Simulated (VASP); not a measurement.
Runs of VASP 6.6.1 on BaTe. The structure is that of space group Fm-3m (No. 225), or close to it. The cells are those of the table. 

```csv
level,potentials or basis,cell,cutoff (eV),gap on the mesh (eV),pressure (GPa)
LDA,"VASP PAW LDA potentials, release 64 (Ba_sv, Te)","a = 4.724 Å, angles 60.0°, 2 atoms",500,(a),4.1
r2SCAN,"VASP PAW PBE potentials, release 64 (Ba_sv, Te)","a = 4.822 Å, angles 60.0°, 2 atoms",550,(c),4.5
LDA,"VASP PAW LDA potentials, release 64 (Ba_sv, Te)","a = 4.757 Å, angles 60.0°, 2 atoms",500,1.15,3.0
r2SCAN,"VASP PAW PBE potentials, release 64 (Ba_sv, Te)","a = 4.757 Å, angles 60.0°, 2 atoms",550,(b),6.7
LDA,"VASP PAW LDA potentials, release 64 (Ba_sv, Te)","a = 4.917 Å, angles 60.0°, 2 atoms",500,1.40,-0.8
```

Alike in all rows: task single point; no spin polarisation; k mesh 7 × 7 × 7; smearing fermi-dirac 0.05 eV.

Task: Estimate the missing entries.

Result: (a) 1.09; (b) 1.63; (c) 1.74.

Caveats: spin-orbit coupling is left out, which moves the levels of the heavy elements; an odd mesh through Γ misses points on the zone boundary, where band edges can lie; the cell stands under pressure (at least some runs); the PAW data sets were made with another functional, which shifts forces and pressure a little (at least some runs).

A k mesh can miss the band edges, and the runs leave out spin-orbit coupling on Ba, Te.

Wall times with 2 atoms in the input: LDA single point (3 runs), 9.3 to 12 s each; r2SCAN single point (2 runs), 59 to 87 s each. They ran on one MPI rank of Intel Xeon Platinum 8488C (Sapphire Rapids). Launch command: `mpirun -np 1 vasp_std > vasp.out`. This isn't a like-for-like benchmark. The hosts were shared, so the times are rough.
